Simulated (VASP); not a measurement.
# BeTe (F-43m) in VASP: a series of runs

Runs on BeTe. Level: PBEsol. Tasks: single point, relaxation of cell and atoms.

All numbers are computed with VASP 6.6.1; they aren't measurements. Logs are shortened: lines on timing, memory, paths and dates and some standing lists are left out, and cuts for length are marked.

### 1 The cell of the first run

Symmetry: F-43m, No. 216, cubic system. The conventional cell has a = 5.606 Å, b = 5.606 Å, c = 5.606 Å, α = 90.00°, β = 90.00°, γ = 90.00°. Be (site symmetry -43m) has 4 Te at 2.43 Å within 3.2 Å. Te (site symmetry -43m) has 4 Be at 2.43 Å within 3.2 Å.

### 2 Single point, PBEsol

INCAR

```
PREC = Accurate
ENCUT = 520
EDIFF = 1E-7
ISMEAR = -1
SIGMA = 0.1
LREAL = False
LASPH = True
NELM = 60
ALGO = Normal
ISIF = 2
LWAVE = False
LCHARG = False
GGA = PS
NBANDS = 11
```

KPOINTS

```
regular mesh
0
Gamma
  14 14 14
```

POSCAR

```
BeTe
1.0
    0.0000000000      2.8027739155      2.8027739155
    2.8027739155      0.0000000000      2.8027739155
    2.8027739155      2.8027739155      0.0000000000
Be Te
1 1
Direct
    0.0000000000      0.0000000000      0.0000000000
    0.7500000000      0.7500000000      0.7500000000
```

Potentials or basis: VASP PAW PBE potentials, release 64 (Be, Te).

Started as:

```bash
> cat potpaw_PBE.64/Be/POTCAR potpaw_PBE.64/Te/POTCAR > POTCAR
> mpirun -np 1 vasp_std > vasp.out
```

OUTCAR:

```text
PREC = Accurate
   ENCUT = 520
   EDIFF = 1E-7
   ISMEAR = -1
   LREAL = False
   LASPH = True
   NELM = 60
   ISIF = 2
   GGA = PS

 ion  position               nearest neighbor table
   1  0.000  0.000  0.000-   2 2.43   2 2.43   2 2.43   2 2.43
   2  0.750  0.750  0.750-   1 2.43   1 2.43   1 2.43   1 2.43

  LATTYP: Found a face centered cubic cell.
 ALAT       =     5.6055478310

  Lattice vectors:

 A1 = (   0.0000000000,   2.8027739155,   2.8027739155)
 A2 = (   2.8027739155,   0.0000000000,   2.8027739155)
 A3 = (   2.8027739155,   2.8027739155,   0.0000000000)

Analysis of symmetry for initial positions (statically):
=====================================================================
 Subroutine PRICEL returns:
 Original cell was already a primitive cell.

 Routine SETGRP: Setting up the symmetry group for a
 face centered cubic supercell.

 Subroutine GETGRP returns: Found 24 space group operations
 (whereof 24 operations were pure point group operations)
 out of a pool of 48 trial point group operations.

The static configuration has the point symmetry T_d .

Analysis of symmetry for dynamics (positions and initial velocities):
=====================================================================
 Subroutine PRICEL returns:
 Original cell was already a primitive cell.

 Routine SETGRP: Setting up the symmetry group for a
 face centered cubic supercell.

 Subroutine GETGRP returns: Found 24 space group operations
 (whereof 24 operations were pure point group operations)
 out of a pool of 48 trial point group operations.

The dynamic configuration has the point symmetry T_d .

 Subroutine INISYM returns: Found 24 space group operations
 (whereof 24 operations are pure point group operations),
 and found     1 'primitive' translations

----------------------------------------------------------------------------------------

                                     Primitive cell

  volume of cell :      44.0346

  direct lattice vectors                    reciprocal lattice vectors
     0.000000000  2.802773915  2.802773915    -0.178394696  0.178394696  0.178394696
     2.802773915  0.000000000  2.802773915     0.178394696 -0.178394696  0.178394696
     2.802773915  2.802773915  0.000000000     0.178394696  0.178394696 -0.178394696

  length of vectors
     3.963720884  3.963720884  3.963720884     0.308988677  0.308988677  0.308988677

  position of ions in fractional coordinates (direct lattice)
     0.000000000  0.000000000  0.000000000
     0.750000000  0.750000000  0.750000000

  ion indices of the primitive-cell ions
   primitive index   ion index
                 1           1
                 2           2

----------------------------------------------------------------------------------------

 KPOINTS: regular mesh

Automatic generation of k-mesh.
 Grid dimensions read from file:
 generate k-points for:   14   14   14

 Generating k-lattice:

  Cartesian coordinates                     Fractional coordinates (reciprocal lattice)
    -0.012742478  0.012742478  0.012742478     0.071428571  0.000000000  0.000000000
     0.012742478 -0.012742478  0.012742478     0.000000000  0.071428571  0.000000000
     0.012742478  0.012742478 -0.012742478     0.000000000  0.000000000  0.071428571

  Length of vectors
     0.022070620  0.022070620  0.022070620

  Shift w.r.t. Gamma in fractional coordinates (k-lattice)
     0.000000000  0.000000000  0.000000000

 Subroutine IBZKPT returns following result:
 ===========================================

 Found    104 irreducible k-points:

 Following reciprocal coordinates:
            Coordinates               Weight
  0.000000  0.000000  0.000000      1.000000
  0.071429  0.000000  0.000000      8.000000
  0.142857  0.000000  0.000000      8.000000
  0.214286  0.000000  0.000000      8.000000
  0.285714  0.000000  0.000000      8.000000
  0.357143  0.000000  0.000000      8.000000
[... 16 lines left out ...]
  0.214286  0.142857  0.000000     24.000000
  0.285714  0.142857  0.000000     24.000000
 [... further k-points ...]
   k-points           NKPTS =    104   k-points in BZ     NKDIM =    104   number of bands    NBANDS=     11
   number of dos      NEDOS =    301   number of ions     NIONS =      2
   total plane-waves  NPLWV =  27000
   dimension x,y,z NGX =    30 NGY =   30 NGZ =   30
   dimension x,y,z NGXF=    60 NGYF=   60 NGZF=   60
   ions per type =               1   1
   NGX,Y,Z   is equivalent  to a cutoff of  12.58, 12.58, 12.58 a.u.
   NGXF,Y,Z  is equivalent  to a cutoff of  25.17, 25.17, 25.17 a.u.
 SYSTEM =  unknown system
   PREC   = accura    normal or accurate (medium, high low for compatibility)
   ISTART =      0    job   : 0-new  1-cont  2-samecut
   ICHARG =      2    charge: 1-file 2-atom 10-const
   ISPIN  =      1    spin polarized calculation?
   LNONCOLLINEAR =      F non collinear calculations
   LSORBIT =      F    spin-orbit coupling
   LASPH  =      T    aspherical Exc in radial PAW
   ENCUT  =  520.0 eV  38.22 Ry    6.18 a.u.   7.37  7.37  7.37*2*pi/ulx,y,z
   NELM   =     60;   NELMIN=  2; NELMDL= -5     # of ELM steps
   EDIFF  = 0.1E-06   stopping-criterion for ELM
   LREAL  =      F    real-space projection
   EDIFFG = 0.1E-05   stopping-criterion for IOM
   NSW    =      0    number of steps for IOM
   IBRION =     -1    ionic relax: 0-MD 1-quasi-New 2-CG
   NFREE  =      0    steps in history (QN), initial steepest desc. (CG)
   ISIF   =      2    stress and relaxation
   ISYM   =      2    0-nonsym 1-usesym 2-fastsym
   POTIM  = 0.5000    time-step for ionic-motion
   TEBEG  =    0.0;   TEEND  =   0.0 temperature during run
   PSTRESS=    0.0 pullay stress
   NELECT =       8.0000    total number of electrons
   NUPDOWN=      -1.0000    fix difference up-down
   EMIN   =  10.00;   EMAX   =-10.00  energy-range for DOS
   EFERMI =   0.00;   METHOD = LEGACY
   ISMEAR =    -1;   SIGMA  =   0.10  broadening in eV -4-tet -1-fermi 0-gaus
   EFERMI_NEDOS =   21; number of points for ismear=-14 and -15
   IALGO  =     38    algorithm
   IMIX   =      4    mixing-type and parameters
     AMIX     =   0.40;   BMIX     =  1.00
     AMIX_MAG =   1.60;   BMIX_MAG =  1.00
  volume/ion in A,a.u.               =      22.02       148.58
  Fermi-wavevector in a.u.,A,eV,Ry     =   0.927200  1.752154 11.696927  0.859700
  Thomas-Fermi vector in A             =   2.053244
   LORBIT       =      0    0 simple, 1 ext, 2 COOP (PROOUT), +10 PAW based schemes
   GGA     = PS    functional components
   LHFCALC =     F    Hartree Fock is set to
   AEXX    =    0.0000 exact exchange contribution
   IVDW    =     0    specifies the selected vdW correction
   LEPSILON=     F    determine dielectric tensor
   LRPA    =     F    only Hartree local field effects (RPA)
 non-spin polarized calculation
  energy-cutoff  :      520.00
  volume of cell :       44.03
 maximum number of plane-waves:      1243
 NGX is ok and might be reduce to    30

 number of electron       7.9999999 magnetization

 Free energy of the ion-electron system (eV)
  ---------------------------------------------------
  ext. energy  EPLUGINS =         0.00000000
  ---------------------------------------------------
  free energy    TOTEN  =        -8.21659175 eV

  energy without entropy =       -8.21658868  energy(sigma->0) =       -8.21659021

 E-fermi :   6.0958     XC(G=0):  -9.2574

 val. band max:        5.1618468398   @ k =   0.0000   0.0000   0.0000
 cond. band min:       6.9809821920   @ k =   0.5000   0.5000   0.0000
 fundamental gap:      1.8191353522
 Fermi energy:         6.0958172651

 k-point     1 :       0.0000    0.0000    0.0000
  band No.  band energies     occupation
      1      -7.2647      2.00000
      2       5.1618      1.99982
      3       5.1618      1.99982
      4       5.1618      1.99982
      5       8.7494      0.00000
      6       8.7494      0.00000
      7       8.7494      0.00000
      8       8.9963      0.00000
      9      13.3743      0.00000
     10      15.4334      0.00000
     11      15.4334      0.00000

 k-point     2 :       0.0714    0.0000    0.0000
  band No.  band energies     occupation
      1      -7.2148      2.00000
      2       4.6229      2.00000
      3       5.0744      1.99993
      4       5.0744      1.99993
      5       8.7499      0.00000
      6       8.8771      0.00000
      7       8.8771      0.00000
      8       9.5007      0.00000
      9      13.5299      0.00000
     10      14.8932      0.00000
     11      14.8932      0.00000

 k-point     3 :       0.1429    0.0000    0.0000
  band No.  band energies     occupation
      1      -7.0684      2.00000
      2       3.5200      2.00000
      3       4.8581      1.99999
      4       4.8581      1.99999
      5       8.6545      0.00000
      6       9.1865      0.00000
      7       9.1865      0.00000
      8      10.5945      0.00000
      9      13.8832      0.00000
     10      14.3238      0.00000
     11      14.3238      0.00000

 k-point     4 :       0.2143    0.0000    0.0000
  band No.  band energies     occupation
      1      -6.8367      2.00000
      2       2.3335      2.00000
      3       4.5971      2.00000
      4       4.5971      2.00000
      5       8.5274      0.00000
      6       9.5128      0.00000
      7       9.5128      0.00000
      8      11.7214      0.00000
      9      14.0794      0.00000
     10      14.1013      0.00000
     11      14.1013      0.00000
[... 239 lines left out ...]
 k-point    22 :       0.1429    0.1429    0.0000
  band No.  band energies     occupation
      1      -7.0025      2.00000
      2       3.7904      2.00000
      3       4.3261      2.00000
      4       4.3261      2.00000
      5       8.2524      0.00000
      6       9.9751      0.00000
      7       9.9751      0.00000
      8      10.1468      0.00000
      9      13.0289      0.00000
     10      14.4357      0.00000
     11      15.7535      0.00000

 k-point    23 :       0.2143    0.1429    0.0000
  band No.  band energies     occupation
      1      -6.8306      2.00000
      2       2.9467      2.00000
      3       4.0294      2.00000
      4       4.1392      2.00000
      5       8.2348      0.00000
      6       9.9297      0.00000
      7      10.4537      0.00000
      8      10.6834      0.00000
      9      13.1843      0.00000
     10      14.8628      0.00000
     11      15.6179      0.00000

 k-point    24 :       0.2857    0.1429    0.0000
  band No.  band energies     occupation
      1      -6.5832      2.00000
      2       1.9309      2.00000
      3       3.7895      2.00000
      4       3.8945      2.00000
      5       8.4121      0.00000
      6       9.9227      0.00000
      7      10.7772      0.00000
      8      10.8522      0.00000
      9      14.0491      0.00000
     10      15.1326      0.00000
     11      15.6061      0.00000

 [... further k-points ...]

------------------------ aborting loop because EDIFF is reached ----------------------------------------

  FORCE on cell =-STRESS in cart. coord.  units (eV):
  Direction    XX          YY          ZZ          XY          YZ          ZX
  --------------------------------------------------------------------------------------
  -------------------------------------------------------------------------------------
  Total        0.0599801      0.0599801      0.0599801      0.0000000      0.0000000     -0.0000000
  in kB        2.1823474      2.1823474      2.1823474      0.0000000      0.0000000     -0.0000000
  external PRESSURE =       2.1823474 kB  Pullay stress =       0.0000000 kB

 VOLUME and BASIS-vectors are now :
 -----------------------------------------------------------------------------
  energy-cutoff  :      520.00
  volume of cell :       44.03
      direct lattice vectors                 reciprocal lattice vectors
     0.000000000  2.802773915  2.802773915    -0.178394696  0.178394696  0.178394696
     2.802773915  0.000000000  2.802773915     0.178394696 -0.178394696  0.178394696
     2.802773915  2.802773915  0.000000000     0.178394696  0.178394696 -0.178394696

 POSITION                                       TOTAL-FORCE (eV/Angst)
 -----------------------------------------------------------------------------------
      0.00000      0.00000      0.00000         0.000000      0.000000      0.000000
      4.20416      4.20416      4.20416        -0.000000     -0.000000     -0.000000
 -----------------------------------------------------------------------------------
    total drift:                               -0.000000     -0.000000     -0.000000

  FREE ENERGIE OF THE ION-ELECTRON SYSTEM (eV)
  ---------------------------------------------------
  free  energy   TOTEN  =        -8.2165917456 eV

  energy  without entropy=       -8.2165886771  energy(sigma->0) =       -8.21659021
```

Run time: 30 s. Hardware: 1 thread of AMD EPYC 7R13 (Zen 3), shared host; peak memory 0.18 GiB.

What came out:

```yaml
Free_energy: -8.2166 eV
Pressure: 0.2 GPa
Band_gap_on_the_k_mesh: 1.82 eV (least direct gap 3.59 eV)
```

Levels at points of the mesh, in eV from the valence-band top:
```
           k point  band 1  band 2  band 3  band 4  band 5  band 6  band 7  band 8
(0.00, 0.00, 0.00)  -12.43    0.00    0.00    0.00    3.59    3.59    3.59    3.83
(0.50, 0.00, 0.00)  -11.04   -5.67   -1.16   -1.16    3.07    4.55    4.55    7.66
(0.50, 0.50, 0.00)  -10.54   -5.21   -2.71   -2.71    1.82    2.59    9.80    9.80
```

Caveat: the PAW data sets were made with another functional, which shifts forces and pressure a little; spin-orbit coupling is left out, which moves the levels of the heavy elements.

### 3 Relaxation of cell and atoms, PBEsol

This run uses another cell than the first one, of 21.25 Å³/atom.

INCAR

```
SYSTEM = BeTe
PREC     = Accurate       ! precision mode
ENCUT    = 600            ! plane-wave cutoff, eV
EDIFF    = 1E-6           ! SCF threshold, eV
ISMEAR   = -1             ! smearing method
SIGMA    = 0.1            ! smearing width, eV
LREAL    = .False.        ! projectors in reciprocal space
LASPH    = .True.         ! aspherical terms in the spheres
NELM     = 80             ! most SCF steps
ALGO     = Normal         ! electronic algorithm
ISIF     = 3              ! what is computed and relaxed
LWAVE    = .False.        ! write WAVECAR
LCHARG   = .False.        ! write CHGCAR
GGA      = PS             ! functional
IBRION   = 2              ! ionic algorithm
NSW      = 100            ! ionic steps
EDIFFG   = -0.002         ! ionic threshold
```

KPOINTS

```
regular mesh
0
Gamma
  14 14 14
  0 0 0
```

POSCAR

```
BeTe
1.0
    0.0000000000      2.7700000000      2.7700000000
    2.7700000000      0.0000000000      2.7700000000
    2.7700000000      2.7700000000      0.0000000000
Be Te
1 1
Direct
    0.0000000000      0.0000000000      0.0000000000
    0.7500000000      0.7500000000      0.7500000000
```

Potentials or basis: VASP PAW PBE potentials, release 64 (Be, Te).

Started as:

```bash
> cat potpaw_PBE.64/Be/POTCAR potpaw_PBE.64/Te/POTCAR > POTCAR
> mpirun -np 1 vasp_std > vasp.out
```

It took 48 s on 1 thread of AMD EPYC 7R13 (Zen 3), shared host; peak memory 0.19 GiB.

The run converged. Its results:

```
Free energy                           : -8.2167 eV
Relaxed volume                        : 22.09 Å³/atom
Relaxed cell                          : a = 3.968 Å, b = 3.968 Å, c = 3.968 Å, α = 60.00°, β = 60.00°, γ = 60.00°
Space group after relaxing (to 0.1 Å) : F-43m (No. 216)
Energy gained by relaxing             : 6.4 meV/atom
Ionic steps                           : 3
Pressure after relaxing               : 0.0 GPa
Band gap on the k mesh                : 1.83 eV (least direct gap 3.59 eV)
```

The path:
| step | energy change (eV) | largest force (eV/Å) | pressure (GPa) | volume (Å³) |
| --- | --- | --- | --- | --- |
| 1 | 0.0000 | 0.0000 | 2.53 | 42.51 |
| 2 | -0.0121 | 0.0000 | -0.55 | 44.61 |
| 3 | -0.0129 | 0.0000 | 0.00 | 44.19 |

Final structure:
```cif
data_structure
_symmetry_space_group_name_H-M 'P 1'
_symmetry_Int_Tables_number 1
_cell_length_a 3.9684
_cell_length_b 3.9684
_cell_length_c 3.9684
_cell_angle_alpha 60.000
_cell_angle_beta 60.000
_cell_angle_gamma 60.000
_cell_volume 44.19
loop_
_atom_site_label
_atom_site_type_symbol
_atom_site_fract_x
_atom_site_fract_y
_atom_site_fract_z
_atom_site_occupancy
Be1 Be 0.00000 0.00000 0.00000 1
Te1 Te 0.75000 0.75000 0.75000 1
```

Levels at points of the mesh, in eV from the valence-band top:
```csv
k point,band 1,band 2,band 3,band 4,band 5,band 6,band 7,band 8
"(0.00, 0.00, 0.00)",-12.40,0.00,0.00,0.00,3.59,3.59,3.59,3.81
"(0.50, 0.00, 0.00)",-11.03,-5.64,-1.15,-1.15,3.06,4.55,4.55,7.66
"(0.50, 0.50, 0.00)",-10.53,-5.19,-2.70,-2.70,1.83,2.60,9.77,9.77
```

Caveat: the PAW data sets were made with another functional, which shifts forces and pressure a little; spin-orbit coupling is left out, which moves the levels of the heavy elements.
